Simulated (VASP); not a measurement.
# TaH (P6mm) in VASP: relaxation of cell and atoms with PBE

Aim: the relaxation of cell and atoms of TaH with PBE.

Everything below comes from runs of VASP 6.6.1. Logs are shortened: lines on timing, memory, paths and dates and some standing lists are left out, and cuts for length are marked.

## Step 1: The cell of the first run

The structure is hexagonal, space group P6mm (No. 183). The conventional cell has a = 3.062 Å, b = 3.062 Å, c = 3.369 Å, α = 90.00°, β = 90.00°, γ = 120.00°. Within 2.2 Å of Ta (site symmetry 6mm) lie 2 H at 1.67 to 1.70 Å. H (site symmetry 6mm) has 2 Ta at 1.67 to 1.70 Å within 2.2 Å.

The cell was generated, and may not be a known phase.

## Step 2: Relaxation of cell and atoms, PBE

INCAR

```
PREC = Accurate
ENCUT = 500
EDIFF = 1E-7
ISMEAR = 0
SIGMA = 0.2
LREAL = F
LASPH = T
NELM = 120
ALGO = Normal
ISIF = 3
LWAVE = F
LCHARG = F
GGA = PE
IBRION = 2
NSW = 36
EDIFFG = -0.08
GGA_COMPAT = F
NELMIN = 4
```

KPOINTS

```
Automatic mesh
0
Gamma
  7 7 6
```

POSCAR

```
TaH
1.0
    3.0615436400      0.0000000000      0.0000000000
   -1.5307718200      2.6513745700      0.0000000000
    0.0000000000      0.0000000000      3.3691145500
Ta H
1 1
Direct
    0.0000000000      0.0000000000      0.0941016800
    0.0000000000      0.0000000000      0.5997263700
```

Potentials or basis: VASP PAW PBE potentials, release 64 (Ta_pv, H).

The run is started by

```console
> cat potpaw_PBE.64/Ta_pv/POTCAR potpaw_PBE.64/H/POTCAR > POTCAR
> mpirun -np 1 vasp_std > vasp.out
```

OUTCAR:

```text
PREC = Accurate
   ENCUT = 500
   EDIFF = 1E-7
   ISMEAR = 0
   LREAL = F
   LASPH = T
   NELM = 120
   ISIF = 3
   GGA = PE
   IBRION = 2
   NSW = 36
   EDIFFG = -0.08
   NELMIN = 4

 ion  position               nearest neighbor table
   1  0.000  0.000  0.094-   2 1.67   2 1.70
   2  0.000  0.000  0.600-   1 1.67   1 1.70

  LATTYP: Found a hexagonal cell.
 ALAT       =     3.0615436400
 C/A-ratio  =     1.1004626901

  Lattice vectors:

 A1 = (   3.0615436400,   0.0000000000,   0.0000000000)
 A2 = (  -1.5307718200,   2.6513745700,   0.0000000000)
 A3 = (   0.0000000000,   0.0000000000,   3.3691145500)

Analysis of symmetry for initial positions (statically):
=====================================================================
 Subroutine PRICEL returns:
 Original cell was already a primitive cell.

 Routine SETGRP: Setting up the symmetry group for a
 hexagonal supercell.

 Subroutine GETGRP returns: Found 12 space group operations
 (whereof 12 operations were pure point group operations)
 out of a pool of 24 trial point group operations.

The static configuration has the point symmetry C_6v.

Analysis of symmetry for dynamics (positions and initial velocities):
=====================================================================
 Subroutine PRICEL returns:
 Original cell was already a primitive cell.

 Routine SETGRP: Setting up the symmetry group for a
 hexagonal supercell.

 Subroutine GETGRP returns: Found 12 space group operations
 (whereof 12 operations were pure point group operations)
 out of a pool of 24 trial point group operations.

The dynamic configuration has the point symmetry C_6v.

 Subroutine INISYM returns: Found 12 space group operations
 (whereof 12 operations are pure point group operations),
 and found     1 'primitive' translations

----------------------------------------------------------------------------------------

                                     Primitive cell

  volume of cell :      27.3481

  direct lattice vectors                    reciprocal lattice vectors
     3.061543640  0.000000000  0.000000000     0.326632613  0.188581427  0.000000000
    -1.530771820  2.651374570  0.000000000     0.000000000  0.377162854  0.000000000
     0.000000000  0.000000000  3.369114550     0.000000000  0.000000000  0.296813891

  length of vectors
     3.061543640  3.061543643  3.369114550     0.377162854  0.377162854  0.296813891

  position of ions in fractional coordinates (direct lattice)
     0.000000000  0.000000000  0.094101680
     0.000000000  0.000000000  0.599726370

  ion indices of the primitive-cell ions
   primitive index   ion index
                 1           1
                 2           2

----------------------------------------------------------------------------------------

 KPOINTS: Automatic mesh

Automatic generation of k-mesh.
 Grid dimensions read from file:
 generate k-points for:    7    7    6

 Generating k-lattice:

  Cartesian coordinates                     Fractional coordinates (reciprocal lattice)
     0.046661802  0.026940204  0.000000000     0.142857143 -0.000000000  0.000000000
     0.000000000  0.053880408  0.000000000     0.000000000  0.142857143  0.000000000
     0.000000000  0.000000000  0.049468982     0.000000000  0.000000000  0.166666667

  Length of vectors
     0.053880408  0.053880408  0.049468982

  Shift w.r.t. Gamma in fractional coordinates (k-lattice)
     0.000000000  0.000000000  0.000000000

 Subroutine IBZKPT returns following result:
 ===========================================

 Found     32 irreducible k-points:

 Following reciprocal coordinates:
            Coordinates               Weight
  0.000000  0.000000  0.000000      1.000000
  0.142857  0.000000  0.000000      6.000000
  0.285714  0.000000  0.000000      6.000000
  0.428571  0.000000  0.000000      6.000000
  0.142857  0.142857  0.000000      6.000000
  0.285714  0.142857  0.000000     12.000000
[... 16 lines left out ...]
  0.428571  0.142857  0.333333     12.000000
  0.285714  0.285714  0.333333     12.000000
 [... further k-points ...]
   k-points           NKPTS =     32   k-points in BZ     NKDIM =     32   number of bands    NBANDS=     10
   number of dos      NEDOS =    301   number of ions     NIONS =      2
   total plane-waves  NPLWV =  16128
   dimension x,y,z NGX =    24 NGY =   24 NGZ =   28
   dimension x,y,z NGXF=    48 NGYF=   48 NGZF=   56
   ions per type =               1   1
   NGX,Y,Z   is equivalent  to a cutoff of  13.03, 13.03, 13.82 a.u.
   NGXF,Y,Z  is equivalent  to a cutoff of  26.06, 26.06, 27.63 a.u.
 SYSTEM =  unknown system
   PREC   = accura    normal or accurate (medium, high low for compatibility)
   ISTART =      0    job   : 0-new  1-cont  2-samecut
   ICHARG =      2    charge: 1-file 2-atom 10-const
   ISPIN  =      1    spin polarized calculation?
   LNONCOLLINEAR =      F non collinear calculations
   LSORBIT =      F    spin-orbit coupling
   LASPH  =      T    aspherical Exc in radial PAW
   ENCUT  =  500.0 eV  36.75 Ry    6.06 a.u.   5.58  5.58  6.14*2*pi/ulx,y,z
   NELM   =    120;   NELMIN=  4; NELMDL= -5     # of ELM steps
   EDIFF  = 0.1E-06   stopping-criterion for ELM
   LREAL  =      F    real-space projection
   EDIFFG = -.8E-01   stopping-criterion for IOM
   NSW    =     36    number of steps for IOM
   IBRION =      2    ionic relax: 0-MD 1-quasi-New 2-CG
   NFREE  =      1    steps in history (QN), initial steepest desc. (CG)
   ISIF   =      3    stress and relaxation
   ISYM   =      2    0-nonsym 1-usesym 2-fastsym
   POTIM  = 0.5000    time-step for ionic-motion
   TEBEG  =    0.0;   TEEND  =   0.0 temperature during run
   PSTRESS=    0.0 pullay stress
   NELECT =      12.0000    total number of electrons
   NUPDOWN=      -1.0000    fix difference up-down
   EMIN   =  10.00;   EMAX   =-10.00  energy-range for DOS
   EFERMI =   0.00;   METHOD = LEGACY
   ISMEAR =     0;   SIGMA  =   0.20  broadening in eV -4-tet -1-fermi 0-gaus
   EFERMI_NEDOS =   21; number of points for ismear=-14 and -15
   IALGO  =     38    algorithm
   IMIX   =      4    mixing-type and parameters
     AMIX     =   0.40;   BMIX     =  1.00
     AMIX_MAG =   1.60;   BMIX_MAG =  1.00
  volume/ion in A,a.u.               =      13.67        92.28
  Fermi-wavevector in a.u.,A,eV,Ry     =   1.244016  2.350850 21.056064  1.547577
  Thomas-Fermi vector in A             =   2.378302
   LORBIT       =      0    0 simple, 1 ext, 2 COOP (PROOUT), +10 PAW based schemes
   GGA     = PE    functional components
   LHFCALC =     F    Hartree Fock is set to
   AEXX    =    0.0000 exact exchange contribution
   IVDW    =     0    specifies the selected vdW correction
   LEPSILON=     F    determine dielectric tensor
   LRPA    =     F    only Hartree local field effects (RPA)
 conjugate gradient relaxation of ions
 non-spin polarized calculation
 Gauss-broadening in eV      SIGMA  =   0.20
  energy-cutoff  :      500.00
  volume of cell :       27.35
 maximum number of plane-waves:       709
 NGX is ok and might be reduce to    24

--------------------------------------- Ionic step        1  -------------------------------------------

 number of electron      12.0000003 magnetization

 Free energy of the ion-electron system (eV)
  ---------------------------------------------------
  ext. energy  EPLUGINS =         0.00000000
  ---------------------------------------------------
  free energy    TOTEN  =       -13.45198408 eV

  energy without entropy =      -13.41198724  energy(sigma->0) =      -13.43198566

------------------------ aborting loop because EDIFF is reached ----------------------------------------

  FORCE on cell =-STRESS in cart. coord.  units (eV):
  Direction    XX          YY          ZZ          XY          YZ          ZX
  --------------------------------------------------------------------------------------
  -------------------------------------------------------------------------------------
  Total       -2.0265952     -2.0265952      4.4671646      0.0000000      0.0000000      0.0000000
  in kB     -118.7272142   -118.7272144    261.7069296      0.0000000      0.0000000      0.0000000
  external PRESSURE =       8.0841670 kB  Pullay stress =       0.0000000 kB
[... 95 lines left out ...]
--------------------------------------- Ionic step        4  -------------------------------------------

 number of electron      12.0000001 magnetization

 E-fermi :   3.2085     XC(G=0): -10.8182

 val. band max:        2.9248480171   @ k =   0.2857   0.2857   0.5000
 cond. band min:       3.2512678094   @ k =   0.1429   0.0000   0.0000
 fundamental gap:      0.3264197923
 Fermi energy:         3.2085358883

 k-point     1 :       0.0000    0.0000    0.0000
  band No.  band energies     occupation
      1     -31.4392      2.00000
      2     -30.8309      2.00000
      3     -30.8309      2.00000
      4      -5.1766      2.00000
      5      -1.2872      2.00000
      6       3.9042      0.00000
      7       3.9042      0.00000
      8       7.2149      0.00000
      9       7.2149      0.00000
     10       9.3019      0.00000
[... 287 lines left out ...]
 k-point    24 :       0.2857    0.2857    0.3333
  band No.  band energies     occupation
      1     -31.5275      2.00000
      2     -31.3833      2.00000
      3     -31.3059      2.00000
      4      -0.1176      2.00000
      5       1.8686      2.00000
      6       2.1965      2.00000
      7       3.2883      0.57292
      8       3.3722      0.24704
      9       8.0591      0.00000
     10      11.6631      0.00000

 [... further k-points ...]
[... 5 lines left out ...]
  --------------------------------------------------------------------------------------
  -------------------------------------------------------------------------------------
  Total       -0.7741525     -0.7741525     -0.5402793      0.0000000      0.0000000      0.0000000
  in kB      -45.2239700    -45.2239701    -31.5617084      0.0000000      0.0000000      0.0000000
  external PRESSURE =     -40.6698828 kB  Pullay stress =       0.0000000 kB
[... 95 lines left out ...]
--------------------------------------- Ionic step        7  -------------------------------------------

 number of electron      11.9999999 magnetization

 Free energy of the ion-electron system (eV)
  ---------------------------------------------------
  ext. energy  EPLUGINS =         0.00000000
  ---------------------------------------------------
  free energy    TOTEN  =       -13.72636828 eV

  energy without entropy =      -13.67664474  energy(sigma->0) =      -13.70150651

 E-fermi :   3.4728     XC(G=0): -11.0015

 val. band max:        3.4608802658   @ k =   0.2857   0.1429   0.0000
 cond. band min:       3.4808106030   @ k =   0.1429   0.0000   0.0000
 fundamental gap:      0.0199303372
 Fermi energy:         3.4728071723

 k-point     1 :       0.0000    0.0000    0.0000
  band No.  band energies     occupation
      1     -31.0718      2.00000
      2     -30.4158      2.00000
      3     -30.4158      2.00000
      4      -5.0887      2.00000
      5      -1.1728      2.00000
      6       4.1761      0.00000
      7       4.1761      0.00000
      8       7.7328      0.00000
      9       7.7328      0.00000
     10       9.6635      0.00000
[... 287 lines left out ...]
 k-point    24 :       0.2857    0.2857    0.3333
  band No.  band energies     occupation
      1     -31.2331      2.00000
      2     -30.9982      2.00000
      3     -30.9734      2.00000
      4       0.1735      2.00000
      5       2.0532      2.00000
      6       2.4104      2.00000
      7       3.5894      0.40989
      8       3.6090      0.33556
      9       8.5680      0.00000
     10      12.3522      0.00000

 [... further k-points ...]
[... 5 lines left out ...]
  --------------------------------------------------------------------------------------
  -------------------------------------------------------------------------------------
  Total        0.0038483      0.0038483      0.0162293     -0.0000000      0.0000000      0.0000000
  in kB        0.2340923      0.2340923      0.9872367     -0.0000000      0.0000000      0.0000000
  external PRESSURE =       0.4851404 kB  Pullay stress =       0.0000000 kB
[... 17 lines left out ...]
  FREE ENERGIE OF THE ION-ELECTRON SYSTEM (eV)
  ---------------------------------------------------
  free  energy   TOTEN  =       -13.7263682785 eV

  energy  without entropy=      -13.6766447445  energy(sigma->0) =      -13.70150651

 reached required accuracy - stopping structural energy minimisation
```

Run time: 37 s. Hardware: 1 thread of Intel Xeon 8481C, shared host; peak memory 0.16 GiB.

Results:

```yaml
Free_energy: -13.7264 eV
Relaxed_volume: 13.17 Å³/atom
Relaxed_cell: a = 2.892 Å, b = 2.892 Å, c = 3.636 Å, α = 90.00°, β = 90.00°, γ = 120.00°
Space_group_after_relaxing_to_0.1_Å: P6/mmm (No. 191)
Energy_gained_by_relaxing: 137.2 meV/atom
Ionic_steps: 7
Pressure_after_relaxing: 0.0 GPa
Band_gap_on_the_k_mesh: zero (bands 6 and 7 overlap by 1.13 eV)
```

Forces on the atoms (eV/Å):
```
Ta   0.000  0.000  0.003
H    0.000  0.000 -0.003
```

Stress tensor (GPa, compression positive):
```
0.02 0.00 0.00
0.00 0.02 0.00
0.00 0.00 0.10
```

The path:
```csv
step,energy change (eV),largest force (eV/Å),pressure (GPa),volume (Å³)
1,0.0000,0.5382,0.81,27.35
2,-0.2460,0.3919,-4.26,27.41
3,-0.2547,0.3455,-4.04,27.43
4,-0.2549,0.3512,-4.07,27.43
5,-0.2730,0.0367,0.80,26.13
6,-0.2740,0.0362,-0.14,26.36
7,-0.2744,0.0027,0.05,26.34
```

Final structure:
```cif
data_structure
_symmetry_space_group_name_H-M 'P 1'
_symmetry_Int_Tables_number 1
_cell_length_a 2.8921
_cell_length_b 2.8921
_cell_length_c 3.6362
_cell_angle_alpha 90.000
_cell_angle_beta 90.000
_cell_angle_gamma 120.000
_cell_volume 26.34
loop_
_atom_site_label
_atom_site_type_symbol
_atom_site_fract_x
_atom_site_fract_y
_atom_site_fract_z
_atom_site_occupancy
Ta1 Ta 0.00000 0.00000 0.09689 1
H1 H 0.00000 0.00000 0.59694 1
```

Caveat: spin-orbit coupling is left out, which moves the levels of the heavy elements.
